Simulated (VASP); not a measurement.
# SnTe (F-43m) in VASP: notebook, part 2 of 2

VASP 6.6.1. Earlier steps stand in the parts before.

## 4. Single point, PBEsol

This run uses another cell than the first one, of 37.68 Å³/atom.

File INCAR:

```
SYSTEM = SnTe
  ALGO = Normal
  EDIFF = 1E-6
  ENCUT = 500
  GGA = PS
  GGA_COMPAT = .False.
  ISIF = 2
  ISMEAR = -1
  LASPH = .True.
  LCHARG = .False.
  LREAL = .False.
  LWAVE = .False.
  NBANDS = 17
  NELM = 120
  PREC = Accurate
  SIGMA = 0.05
```

File KPOINTS:

```
k-points
0
Gamma
  6 6 6
  0 0 0
```

File POSCAR:

```
SnTe
1.0
    0.0000000000      3.3524556341      3.3524556341
    3.3524556341      0.0000000000      3.3524556341
    3.3524556341      3.3524556341      0.0000000000
Sn Te
1 1
Direct
    0.0000000000      0.0000000000      0.0000000000
    0.7500000000      0.7500000000      0.7500000000
```

Command:

```console
$ cat potpaw_PBE.64/Sn_d/POTCAR potpaw_PBE.64/Te/POTCAR > POTCAR
$ mpirun -np 1 vasp_std > vasp.out
```

Wall time 14 s (1 thread of Intel Xeon (Emerald Rapids), shared host); peak memory 0.2 GiB.

It converged, with:

```yaml
Free_energy: -7.4040 eV
Pressure: 6.0 GPa
Band_gap_on_the_k_mesh: zero (bands 10 and 11 overlap by 0.41 eV)
```

Levels at points of the mesh, in eV from the Fermi level:
| k point | band 8 | band 9 | band 10 | band 11 | band 12 | band 13 |
| --- | --- | --- | --- | --- | --- | --- |
| (0.00, 0.00, 0.00) | -2.46 | -2.46 | -2.46 | 0.81 | 0.81 | 0.81 |
| (0.50, 0.00, 0.00) | -3.17 | -3.17 | -2.26 | 1.73 | 1.73 | 4.17 |
| (0.50, 0.50, 0.00) | -4.07 | -4.07 | -0.85 | -0.39 | 4.80 | 4.80 |

Caveat: the cell stands under pressure; semilocal functionals underestimate gaps, and a narrow one can read as zero; the PAW data sets were made with another functional, which shifts forces and pressure a little; spin-orbit coupling is left out, which moves the levels of the heavy elements.

## 5. Relaxation of cell and atoms, PBEsol, target pressure 2 GPa, at which the enthalpy is minimised

File INCAR:

```
  PREC = Accurate
  ENCUT = 500
  EDIFF = 1E-7
  ISMEAR = -1
  SIGMA = 0.05
  LREAL = False
  LASPH = True
  NELM = 120
  ALGO = Normal
  ISIF = 3
  LWAVE = False
  LCHARG = False
  GGA = PS
  IBRION = 2
  NSW = 60
  EDIFFG = -0.005
  PSTRESS = 20.0
  GGA_COMPAT = False
  NELMIN = 4
```

File KPOINTS:

```
Automatic mesh
0
Gamma
  6 6 6
```

File POSCAR:

```
SnTe
1.0
    0.0000000000      3.6111460000      3.6111460000
    3.6111460000      0.0000000000      3.6111460000
    3.6111460000      3.6111460000      0.0000000000
Sn Te
1 1
Direct
    0.0000000000      0.0000000000      0.0000000000
    0.7500000000      0.7500000000      0.7500000000
```

Command:

```console
$ cat potpaw_PBE.64/Sn_d/POTCAR potpaw_PBE.64/Te/POTCAR > POTCAR
$ mpirun -np 1 vasp_std > vasp.out
```

It took 70 s on 1 thread of Intel Xeon 8481C, shared host; peak memory 0.25 GiB.

Results (log left out):

* Free energy: -7.5920 eV
* Relaxed volume: 41.54 Å³/atom
* Relaxed cell: a = 4.898 Å, b = 4.898 Å, c = 4.898 Å, α = 60.00°, β = 60.00°, γ = 60.00°
* Space group after relaxing (to 0.1 Å): F-43m (No. 216)
* Energy change on relaxing (the run minimises the enthalpy): +5.2 meV/atom
* Ionic steps: 3
* Pressure after relaxing: 2.0 GPa
* Band gap on the k mesh: zero (bands 10 and 11 overlap by 0.11 eV)

The path:
```
step  energy change (eV)  largest force (eV/Å)  pressure (GPa)  volume (Å³)
   1              0.0000                0.0000           -1.38        94.18
   2              0.0369                0.0000            2.77        81.29
   3              0.0104                0.0000            2.01        83.07
```

Final structure:
```
Sn Te
1.0
     0.00000    3.46317    3.46317
     3.46317    0.00000    3.46317
     3.46317    3.46317    0.00000
Sn Te
1 1
Direct
  0.00000 0.00000 0.00000
  0.75000 0.75000 0.75000
```

Levels at points of the mesh, in eV from the Fermi level:
| k point | band 8 | band 9 | band 10 | band 11 | band 12 | band 13 |
| --- | --- | --- | --- | --- | --- | --- |
| (0.00, 0.00, 0.00) | -2.19 | -2.19 | -2.19 | 0.94 | 0.94 | 0.94 |
| (0.50, 0.00, 0.00) | -2.82 | -2.82 | -2.17 | 1.81 | 1.81 | 3.89 |
| (0.50, 0.50, 0.00) | -3.61 | -3.61 | -0.74 | -0.14 | 4.41 | 4.41 |

Caveat: the cell is relaxed towards a set pressure, so the run minimises the enthalpy, not the energy; semilocal functionals underestimate gaps, and a narrow one can read as zero; the PAW data sets were made with another functional, which shifts forces and pressure a little; spin-orbit coupling is left out, which moves the levels of the heavy elements.

## 6. Relaxation of cell and atoms, PBEsol, target pressure 4 GPa, at which the enthalpy is minimised

File INCAR:

```
  PREC = Accurate
  ENCUT = 500
  EDIFF = 1E-7
  ISMEAR = -1
  SIGMA = 0.05
  LREAL = F
  LASPH = T
  NELM = 120
  ALGO = Normal
  ISIF = 3
  LWAVE = F
  LCHARG = F
  GGA = PS
  IBRION = 2
  NSW = 60
  EDIFFG = -0.005
  PSTRESS = 40.0
  GGA_COMPAT = F
  NELMIN = 4
```

KPOINTS is that of step 5.

POSCAR is that of step 5.

Potentials or basis: VASP PAW PBE potentials, release 64 (Sn_d, Te).

Command:

```console
$ cat potpaw_PBE.64/Sn_d/POTCAR potpaw_PBE.64/Te/POTCAR > POTCAR
$ mpirun -np 1 vasp_std > vasp.out
```

It took 84 s on 1 thread of Intel Xeon 8481C, shared host; peak memory 0.25 GiB.

It converged, with:

| Item | Value |
| --- | --- |
| Free energy | -7.5129 eV |
| Relaxed volume | 39.39 Å³/atom |
| Relaxed cell | a = 4.812 Å, b = 4.812 Å, c = 4.812 Å, α = 60.00°, β = 60.00°, γ = 60.00° |
| Space group after relaxing (to 0.1 Å) | F-43m (No. 216) |
| Energy change on relaxing (the run minimises the enthalpy) | +44.7 meV/atom |
| Ionic steps | 3 |
| Pressure after relaxing | 4.0 GPa |
| Band gap on the k mesh | zero (bands 10 and 11 overlap by 0.27 eV) |

The path:
| step | energy change (eV) | largest force (eV/Å) | pressure (GPa) | volume (Å³) |
| --- | --- | --- | --- | --- |
| 1 | 0.0000 | 0.0000 | -1.38 | 94.18 |
| 2 | 0.2403 | 0.0000 | 6.78 | 74.24 |
| 3 | 0.0895 | 0.0000 | 3.99 | 78.79 |

Final structure:
```yaml
crystal:
  lattice:
    - [0.00000, 3.40259, 3.40259]
    - [3.40259, 0.00000, 3.40259]
    - [3.40259, 3.40259, 0.00000]
  atoms:
    - { symbol: Sn, position: [0.00000, 0.00000, 0.00000] }
    - { symbol: Te, position: [0.75000, 0.75000, 0.75000] }
```

Levels at points of the mesh, in eV from the Fermi level:
| k point | band 7 | band 8 | band 9 | band 10 | band 11 | band 12 | band 13 | band 14 |
| --- | --- | --- | --- | --- | --- | --- | --- | --- |
| (0.00, 0.00, 0.00) | -4.62 | -2.33 | -2.33 | -2.33 | 0.88 | 0.88 | 0.88 | 3.95 |
| (0.50, 0.00, 0.00) | -7.55 | -3.00 | -3.00 | -2.22 | 1.78 | 1.78 | 4.06 | 5.55 |
| (0.50, 0.50, 0.00) | -7.98 | -3.85 | -3.85 | -0.79 | -0.27 | 4.63 | 4.63 | 5.71 |

Caveat: the cell is relaxed towards a set pressure, so the run minimises the enthalpy, not the energy; the volume moved by over 15 % at a fixed basis, so the end points are rough; semilocal functionals underestimate gaps, and a narrow one can read as zero; the PAW data sets were made with another functional, which shifts forces and pressure a little; spin-orbit coupling is left out, which moves the levels of the heavy elements.

## 7. Single point, PBEsol

This run uses another cell than the first one, of 41.55 Å³/atom.

File INCAR:

```
PREC = Accurate
ENCUT = 500
EDIFF = 1E-6
ISMEAR = -1
SIGMA = 0.05
LREAL = F
LASPH = T
NELM = 120
ALGO = Normal
ISIF = 2
LWAVE = F
LCHARG = F
GGA = PS
NBANDS = 17
GGA_COMPAT = F
```

KPOINTS is that of step 6.

File POSCAR:

```
SnTe
1.0
    0.0000000000      3.4634677972      3.4634677972
    3.4634677972      0.0000000000      3.4634677972
    3.4634677972      3.4634677972      0.0000000000
Sn Te
1 1
Direct
    0.0000000000      0.0000000000      0.0000000000
    0.7500000000      0.7500000000      0.7500000000
```

Command:

```console
$ cat potpaw_PBE.64/Sn_d/POTCAR potpaw_PBE.64/Te/POTCAR > POTCAR
$ mpirun -np 1 vasp_std > vasp.out
```

Wall time 10 s (1 thread of Intel Xeon 8481C, shared host); peak memory 0.2 GiB.

The run converged. Its results:

| Item | Value |
| --- | --- |
| Free energy | -7.5907 eV |
| Pressure | 2.0 GPa |
| Band gap on the k mesh | zero (bands 10 and 11 overlap by 0.11 eV) |

Levels at points of the mesh, in eV from the Fermi level:
| k point | band 6 | band 7 | band 8 | band 9 | band 10 | band 11 | band 12 | band 13 | band 14 | band 15 |
| --- | --- | --- | --- | --- | --- | --- | --- | --- | --- | --- |
| (0.00, 0.00, 0.00) | -12.21 | -4.80 | -2.19 | -2.19 | -2.19 | 0.94 | 0.94 | 0.94 | 3.98 | 6.47 |
| (0.50, 0.00, 0.00) | -11.50 | -7.35 | -2.82 | -2.82 | -2.17 | 1.81 | 1.81 | 3.89 | 5.55 | 6.57 |
| (0.50, 0.50, 0.00) | -11.20 | -7.76 | -3.60 | -3.60 | -0.74 | -0.14 | 4.41 | 4.41 | 5.59 | 6.82 |

Caveat: semilocal functionals underestimate gaps, and a narrow one can read as zero; the PAW data sets were made with another functional, which shifts forces and pressure a little; spin-orbit coupling is left out, which moves the levels of the heavy elements.

## 8. Overview

| task | cell | gap on the mesh (eV) | pressure (GPa) |
| --- | --- | --- | --- |
| relaxation of cell and atoms | relaxed to 8 GPa from a = 5.107 Å, angles 60.0°, 2 atoms | none | 8.0 |
| relaxation of cell and atoms | relaxed from a = 5.107 Å, angles 60.0°, 2 atoms | 0.08 | 0.0 |
| single point | a = 4.741 Å, angles 60.0°, 2 atoms | none | 6.0 |
| relaxation of cell and atoms | relaxed to 2 GPa from a = 5.107 Å, angles 60.0°, 2 atoms | none | 2.0 |
| relaxation of cell and atoms | relaxed to 4 GPa from a = 5.107 Å, angles 60.0°, 2 atoms | none | 4.0 |
| single point | a = 4.898 Å, angles 60.0°, 2 atoms | none | 2.0 |

Alike in all rows: level PBEsol; potentials or basis VASP PAW PBE potentials, release 64 (Sn_d, Te); no spin polarisation; k mesh 6 × 6 × 6; cutoff (eV) 500; smearing fermi-dirac 0.05 eV.

Caveats: semilocal functionals underestimate gaps, and a narrow one can read as zero; the PAW data sets were made with another functional, which shifts forces and pressure a little; spin-orbit coupling is left out, which moves the levels of the heavy elements; the cell is relaxed towards a set pressure, so the run minimises the enthalpy, not the energy (at least some runs); the volume moved by over 15 % at a fixed basis, so the end points are rough (at least some runs); the smearing spreads over this small gap (at least some runs); the cell stands under pressure (at least some runs).

Total energies depend on the potentials used, so only differences within one code and one set of settings carry meaning.
